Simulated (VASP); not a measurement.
Here is a VASP 6.6.1 calculation.

The input INCAR:

```
  METAGGA = RSCAN
  ISMEAR = 0
  SIGMA = 0.03
  LWAVE = F
  LCHARG = F
  ISIF = 0
  PREC = Accurate
  LASPH = T
  LREAL = F
  ALGO = Normal
  EDIFF = 1E-6
  NELM = 120
  GGA_COMPAT = F
  ENCUT = 340
  EFERMI = MIDGAP
  NELMDL = -8
  LMIXTAU = T
```

Contents of KPOINTS:

```
k-points
0
Gamma
  1 1 1
```

POSCAR

```
H2S
1.0
   11.0000000000      0.0000000000      0.0000000000
    0.0000000000     11.0000000000      0.0000000000
    0.0000000000      0.0000000000     10.0000000000
S H
1 2
Direct
    0.5506772700      0.4636454500      0.5359100000
    0.5145318200      0.5798545500      0.5277600000
    0.4516863600      0.4239636400      0.4708900000
```

Potentials or basis: VASP PAW PBE potentials, release 64 (S, H).

Launch:

```bash
$ cat potpaw_PBE.64/S/POTCAR potpaw_PBE.64/H/POTCAR > POTCAR
$ mpirun -np 1 vasp_gam > vasp.out
```

Question: What does it give for the gap between the frontier levels?

Answer: 5.98 eV.

Question: Predict the largest force.

Answer: 0.056 eV/Å.

Forces on the atoms (eV/Å):
```
S   -0.041  0.021 -0.019
H    0.002 -0.053 -0.005
H    0.039  0.032  0.024
```

Caveat: the PAW data sets were made with another functional, which shifts forces and pressure a little.

Timing: the rSCAN single point behind this (3 atoms in its input) took 2.8 min of wall time on one MPI rank of Intel Xeon Platinum 8375C (Ice Lake). The host was shared with other jobs.
